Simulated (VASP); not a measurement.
# HfTe2 in VASP: a series of runs

Runs on HfTe2. Level: PBE+D3(BJ). Tasks: single point.

Everything below comes from runs of VASP 6.6.1. Logs are shortened: lines on timing, memory, paths and dates and some standing lists are left out, and cuts for length are marked.

## 1. The cell of the first run

The cell holds a slab with vacuum, 6 atoms: a = 3.905 Å, b = 3.905 Å, c = 24.680 Å, α = 90.00°, β = 90.00°, γ = 120.00°.

## 2. Single point, PBE+D3(BJ) (layers slid over each other)

INCAR

```
SYSTEM = HfTe2
PREC = Accurate
ENCUT = 400
EDIFF = 1E-6
ISMEAR = 0
SIGMA = 0.1
LREAL = .False.
LASPH = .True.
NELM = 120
ALGO = Normal
ISIF = 2
LWAVE = .False.
LCHARG = .False.
LDIPOL = .True.
IDIPOL = 3
DIPOL = 0.5 0.5 0.407
GGA = PE
IVDW = 12
NBANDS = 31
GGA_COMPAT = .False.
NELMDL = -8
```

KPOINTS

```
Automatic mesh
0
Gamma
  9 9 1
  0 0 0
```

POSCAR

```
HfTe2
1.0
    3.9048264676      0.0000000000      0.0000000000
   -1.9524132338      3.3816789183      0.0000000000
    0.0000000000      0.0000000000     24.6799808171
Hf Te
2 4
Direct
    0.0000000000      0.0000000000      0.2550648338
    0.0000000000      0.0000000000      0.5597648440
    0.3333333333      0.6666666667      0.3277956522
    0.6666666667      0.3333333333      0.1823340153
    0.3333333333      0.6666666667      0.6324956625
    0.6666666667      0.3333333333      0.4870340256
```

Potentials or basis: VASP PAW PBE potentials, release 64 (Hf_pv, Te).

The run is started by

```console
$ cat potpaw_PBE.64/Hf_pv/POTCAR potpaw_PBE.64/Te/POTCAR > POTCAR
$ mpirun -np 1 vasp_std > vasp.out
```

OUTCAR:

```text
SYSTEM = HfTe2
   PREC = Accurate
   ENCUT = 400
   EDIFF = 1E-6
   ISMEAR = 0
   LREAL = .False.
   LASPH = .True.
   NELM = 120
   ISIF = 2
   GGA = PE
   IVDW = 12
   NELMDL = -8
 IVDW          = 12

 ion  position               nearest neighbor table
   1  0.000  0.000  0.255-   3 2.88   3 2.88   3 2.88   4 2.88   4 2.88   4 2.88
   2  0.000  0.000  0.560-   6 2.88   6 2.88   6 2.88   5 2.88   5 2.88   5 2.88
   3  0.333  0.667  0.328-   1 2.88   1 2.88   1 2.88
   4  0.667  0.333  0.182-   1 2.88   1 2.88   1 2.88
   5  0.333  0.667  0.632-   2 2.88   2 2.88   2 2.88
   6  0.667  0.333  0.487-   2 2.88   2 2.88   2 2.88

  LATTYP: Found a hexagonal cell.
 ALAT       =     3.9048264676
 C/A-ratio  =     6.3203783886

  Lattice vectors:

 A1 = (   3.9048264676,   0.0000000000,   0.0000000000)
 A2 = (  -1.9524132338,   3.3816789183,   0.0000000000)
 A3 = (   0.0000000000,   0.0000000000,  24.6799808171)

Analysis of symmetry for initial positions (statically):
=====================================================================
 Subroutine PRICEL returns:
 Original cell was already a primitive cell.

 Routine SETGRP: Setting up the symmetry group for a
 hexagonal supercell.

 Subroutine GETGRP returns: Found 12 space group operations
 (whereof  6 operations were pure point group operations)
 out of a pool of 24 trial point group operations.

The static configuration has the point symmetry C_3v.
 The point group associated with its full space group is D_3d.

Analysis of symmetry for dynamics (positions and initial velocities):
=====================================================================
 Subroutine PRICEL returns:
 Original cell was already a primitive cell.

 Routine SETGRP: Setting up the symmetry group for a
 hexagonal supercell.

 Subroutine GETGRP returns: Found 12 space group operations
 (whereof  6 operations were pure point group operations)
 out of a pool of 24 trial point group operations.

The dynamic configuration has the point symmetry C_3v.
 The point group associated with its full space group is D_3d.

 Subroutine INISYM returns: Found 12 space group operations
 (whereof  6 operations are pure point group operations),
 and found     1 'primitive' translations

----------------------------------------------------------------------------------------

                                     Primitive cell

  volume of cell :     325.8959

  direct lattice vectors                    reciprocal lattice vectors
     3.904826468  0.000000000  0.000000000     0.256093327  0.147855551  0.000000000
    -1.952413234  3.381678918  0.000000000     0.000000000  0.295711102  0.000000000
     0.000000000  0.000000000 24.679980817     0.000000000  0.000000000  0.040518670

  length of vectors
     3.904826468  3.904826468 24.679980817     0.295711102  0.295711102  0.040518670

  position of ions in fractional coordinates (direct lattice)
     0.000000000  0.000000000  0.255064834
     0.000000000  0.000000000  0.559764844
     0.333333333  0.666666667  0.327795652
     0.666666667  0.333333333  0.182334015
     0.333333333  0.666666667  0.632495662
     0.666666667  0.333333333  0.487034026

  ion indices of the primitive-cell ions
   primitive index   ion index
                 1           1
                 2           2
                 3           3
                 4           4
                 5           5
                 6           6

----------------------------------------------------------------------------------------

 KPOINTS: Automatic mesh

Automatic generation of k-mesh.
 Grid dimensions read from file:
 generate k-points for:    9    9    1

 Generating k-lattice:

  Cartesian coordinates                     Fractional coordinates (reciprocal lattice)
     0.028454814  0.016428395  0.000000000     0.111111111 -0.000000000  0.000000000
     0.000000000  0.032856789  0.000000000     0.000000000  0.111111111  0.000000000
     0.000000000  0.000000000  0.040518670     0.000000000  0.000000000  1.000000000

  Length of vectors
     0.032856789  0.032856789  0.040518670

  Shift w.r.t. Gamma in fractional coordinates (k-lattice)
     0.000000000  0.000000000  0.000000000

 Subroutine IBZKPT returns following result:
 ===========================================

 Found     12 irreducible k-points:

 Following reciprocal coordinates:
            Coordinates               Weight
  0.000000  0.000000  0.000000      1.000000
  0.111111 -0.000000  0.000000      6.000000
  0.222222  0.000000  0.000000      6.000000
  0.333333 -0.000000  0.000000      6.000000
  0.444444  0.000000  0.000000      6.000000
  0.111111  0.111111  0.000000      6.000000
  0.222222  0.111111  0.000000     12.000000
  0.333333  0.111111  0.000000     12.000000
  0.444444  0.111111  0.000000      6.000000
  0.222222  0.222222  0.000000      6.000000
  0.333333  0.222222  0.000000     12.000000
  0.333333  0.333333  0.000000      2.000000
   k-points           NKPTS =     12   k-points in BZ     NKDIM =     12   number of bands    NBANDS=     31
   number of dos      NEDOS =    301   number of ions     NIONS =      6
   total plane-waves  NPLWV = 127008
   dimension x,y,z NGX =    28 NGY =   28 NGZ =  162
   dimension x,y,z NGXF=    56 NGYF=   56 NGZF=  324
   ions per type =               2   4
   NGX,Y,Z   is equivalent  to a cutoff of  11.92, 11.92, 10.91 a.u.
   NGXF,Y,Z  is equivalent  to a cutoff of  23.84, 23.84, 21.82 a.u.
 SYSTEM =  HfTe2
   PREC   = accura    normal or accurate (medium, high low for compatibility)
   ISTART =      0    job   : 0-new  1-cont  2-samecut
   ICHARG =      2    charge: 1-file 2-atom 10-const
   ISPIN  =      1    spin polarized calculation?
   LNONCOLLINEAR =      F non collinear calculations
   LSORBIT =      F    spin-orbit coupling
   LASPH  =      T    aspherical Exc in radial PAW
   ENCUT  =  400.0 eV  29.40 Ry    5.42 a.u.   6.37  6.37 40.25*2*pi/ulx,y,z
   NELM   =    120;   NELMIN=  2; NELMDL= -8     # of ELM steps
   EDIFF  = 0.1E-05   stopping-criterion for ELM
   LREAL  =      F    real-space projection
[... 7 lines left out ...]
   TEBEG  =    0.0;   TEEND  =   0.0 temperature during run
   PSTRESS=    0.0 pullay stress
   NELECT =      44.0000    total number of electrons
   NUPDOWN=      -1.0000    fix difference up-down
   EMIN   =  10.00;   EMAX   =-10.00  energy-range for DOS
   EFERMI =   0.00;   METHOD = LEGACY
   ISMEAR =     0;   SIGMA  =   0.10  broadening in eV -4-tet -1-fermi 0-gaus
   EFERMI_NEDOS =   21; number of points for ismear=-14 and -15
   IALGO  =     38    algorithm
   IMIX   =      4    mixing-type and parameters
     AMIX     =   0.40;   BMIX     =  1.00
     AMIX_MAG =   1.60;   BMIX_MAG =  1.00
  volume/ion in A,a.u.               =      54.32       366.54
  Fermi-wavevector in a.u.,A,eV,Ry     =   0.839846  1.587078  9.596740  0.705341
  Thomas-Fermi vector in A             =   1.954131
   LORBIT       =      0    0 simple, 1 ext, 2 COOP (PROOUT), +10 PAW based schemes
   GGA     = PE    functional components
   LHFCALC =     F    Hartree Fock is set to
   AEXX    =    0.0000 exact exchange contribution
   IVDW    =    12    specifies the selected vdW correction
   LEPSILON=     F    determine dielectric tensor
   LRPA    =     F    only Hartree local field effects (RPA)
 non-spin polarized calculation
 Gauss-broadening in eV      SIGMA  =   0.10
  energy-cutoff  :      400.00
  volume of cell :      325.90
 maximum number of plane-waves:      5955
 NGX is ok and might be reduce to    28
   NGX = 13   NGY = 13   NGZ = 81

 dipolmoment           0.000000      0.000000      0.000219 electrons x Angstroem

 number of electron      44.0000003 magnetization

 dipolmoment           0.000000      0.000000     -0.000015 electrons x Angstroem

 Free energy of the ion-electron system (eV)
  ---------------------------------------------------
  ext. energy  EPLUGINS =         0.00000000
  ---------------------------------------------------
  free energy    TOTEN  =       -37.32732131 eV

  energy without entropy =      -37.31333180  energy(sigma->0) =      -37.32032655

 E-fermi :   0.8871     XC(G=0):  -5.8140

 val. band max:        0.8448300026   @ k =   0.1111  -0.0000   0.0000
 cond. band min:       0.9317305539   @ k =   0.4444   0.0000   0.0000
 fundamental gap:      0.0869005513
 Fermi energy:         0.8870609876

 k-point     1 :       0.0000    0.0000    0.0000
  band No.  band energies     occupation
      1     -30.5769      2.00000
      2     -30.5769      2.00000
      3     -30.5768      2.00000
      4     -30.5768      2.00000
      5     -30.5727      2.00000
      6     -30.5726      2.00000
[... 23 lines left out ...]
     30       5.0836      0.00000
     31       5.0928      0.00000

 k-point     2 :       0.1111   -0.0000    0.0000
  band No.  band energies     occupation
      1     -30.5862      2.00000
      2     -30.5862      2.00000
      3     -30.5790      2.00000
      4     -30.5790      2.00000
      5     -30.5706      2.00000
      6     -30.5706      2.00000
[... 23 lines left out ...]
     30       4.4666      0.00000
     31       4.9513      0.00000

 k-point     3 :       0.2222    0.0000    0.0000
  band No.  band energies     occupation
      1     -30.6097      2.00000
      2     -30.6096      2.00000
      3     -30.5845      2.00000
      4     -30.5844      2.00000
      5     -30.5654      2.00000
      6     -30.5654      2.00000
[... 295 lines left out ...]
     30       4.3350      0.00000
     31       4.9695      0.00000

 k-point    12 :       0.3333    0.3333    0.0000
  band No.  band energies     occupation
      1     -30.6316      2.00000
      2     -30.6316      2.00000
      3     -30.6315      2.00000
      4     -30.6315      2.00000
      5     -30.5530      2.00000
      6     -30.5529      2.00000
[... 23 lines left out ...]
     30       4.6839      0.00000
     31       4.9864      0.00000

------------------------ aborting loop because EDIFF is reached ----------------------------------------

 vacuum level on the upper side and lower side of the slab       (xc-potential included)        -0.195        -0.197

 Edisp (eV)   -2.08536

 E8    (eV) :    -1.0321

  FORCE on cell =-STRESS in cart. coord.  units (eV):
  Direction    XX          YY          ZZ          XY          YZ          ZX
  --------------------------------------------------------------------------------------
  -------------------------------------------------------------------------------------
  Total      -0.28241    -0.28241    -1.27285    -0.00000     0.00000     0.00000
  in kB      -1.38839    -1.38839    -6.25759    -0.00000     0.00000     0.00000
  external pressure =       -3.01 kB  Pullay stress =        0.00 kB

 VOLUME and BASIS-vectors are now :
 -----------------------------------------------------------------------------
  energy-cutoff  :      400.00
  volume of cell :      325.90
      direct lattice vectors                 reciprocal lattice vectors
     3.904826468  0.000000000  0.000000000     0.256093327  0.147855551  0.000000000
    -1.952413234  3.381678918  0.000000000     0.000000000  0.295711102  0.000000000
     0.000000000  0.000000000 24.679980817     0.000000000  0.000000000  0.040518670

 POSITION                                       TOTAL-FORCE (eV/Angst)
 -----------------------------------------------------------------------------------
      0.00000      0.00000      6.29500        -0.000000      0.000000      0.056832
      0.00000      0.00000     13.81499        -0.000000     -0.000000     -0.056832
     -0.00000      2.25445      8.08999        -0.000000      0.000000      0.067901
      1.95241      1.12723      4.50000         0.000000      0.000000      0.045326
     -0.00000      2.25445     15.60998        -0.000000     -0.000000     -0.045326
      1.95241      1.12723     12.01999         0.000000     -0.000000     -0.067901
 -----------------------------------------------------------------------------------
    total drift:                               -0.000000     -0.000000     -0.000367

  FREE ENERGIE OF THE ION-ELECTRON SYSTEM (eV)
  ---------------------------------------------------
  free  energy   TOTEN  =       -39.4126783860 eV

  energy  without entropy=      -39.3986888688  energy(sigma->0) =      -39.40568363

 vacuum level on the upper side and lower side of the slab         5.518         5.518
```

It took 3.1 min on 1 thread of Intel Xeon 8481C, shared host; peak memory 0.38 GiB.

Results:

```
Free energy                : -39.4127 eV
Largest force              : 0.068 eV/Å
Band gap on the k mesh     : zero (bands 22 and 23 overlap by 0.59 eV)
Dispersion energy per atom : -0.348 eV
```

Forces in eV/Å, atoms in the order of the input:
```
Hf   0.000  0.000  0.057
Hf   0.000  0.000 -0.057
Te   0.000  0.000  0.068
Te   0.000  0.000  0.045
Te   0.000  0.000 -0.045
Te   0.000  0.000 -0.068
```

Levels at points of the mesh, in eV from the Fermi level:
```
           k point  band 20  band 21  band 22  band 23  band 24  band 25
(0.00, 0.00, 0.00)     0.51     0.54     0.54     0.88     1.03     1.03
```

Caveat: the cell differs from its parent crystal (layers slid over each other); spin-orbit coupling is left out, which moves the levels of the heavy elements.

## 3. Single point, PBE+D3(BJ)

INCAR

```
PREC = Accurate ; ENCUT = 400
EDIFF = 1E-6 ; ISMEAR = 0
SIGMA = 0.1 ; LREAL = False
LASPH = True ; NELM = 120
ALGO = Normal ; ISIF = 2
LWAVE = False ; LCHARG = False
LDIPOL = True ; IDIPOL = 3
DIPOL = 0.5 0.5 0.416 ; GGA = PE
IVDW = 12 ; NBANDS = 31
GGA_COMPAT = False ; NELMDL = -8
```

KPOINTS

```
Automatic mesh
0
Gamma
  9 9 1
```

POSCAR

```
HfTe2
1.0
    3.9048264676      0.0000000000      0.0000000000
   -1.9524132338      3.3816789183      0.0000000000
    0.0000000000      0.0000000000     24.6799808171
Hf Te
2 4
Direct
    0.0000000000      0.0000000000      0.2550648338
   -0.3333333333      0.3333333333      0.5759723121
    0.3333333333      0.6666666667      0.3277956522
    0.6666666667      0.3333333333      0.1823340153
    0.0000000000      1.0000000000      0.6487031305
    0.3333333333      0.6666666667      0.5032414936
```

Potentials or basis: VASP PAW PBE potentials, release 64 (Hf_pv, Te).

The run is started by

```console
$ cat potpaw_PBE.64/Hf_pv/POTCAR potpaw_PBE.64/Te/POTCAR > POTCAR
$ mpirun -np 1 vasp_std > vasp.out
```

Run time: 2.7 min. Hardware: 1 thread of Intel Xeon 8481C, shared host; peak memory 0.38 GiB.

Results (log left out):

- Free energy: -39.3397 eV
- Largest force: 0.049 eV/Å
- Band gap on the k mesh: zero (bands 22 and 23 overlap by 0.59 eV)
- Dispersion energy per atom: -0.338 eV

Forces in eV/Å, atoms in the order of the input:
```
Hf   0.000  0.000  0.039
Hf   0.000  0.000 -0.039
Te   0.000  0.000  0.019
Te   0.000  0.000  0.049
Te   0.000  0.000 -0.049
Te   0.000  0.000 -0.019
```

Levels at points of the mesh, in eV from the Fermi level:
```tsv
k point	band 18	band 19	band 20	band 21	band 22	band 23	band 24	band 25	band 26	band 27
(0.00, 0.00, 0.00)	-1.23	0.51	0.51	0.54	0.54	0.87	1.03	1.03	1.03	1.03
```

Caveat: spin-orbit coupling is left out, which moves the levels of the heavy elements.

(Continued in part 2 of 2.)

The gap in the log of VASP goes by the Fermi energy; the results here count the filled bands.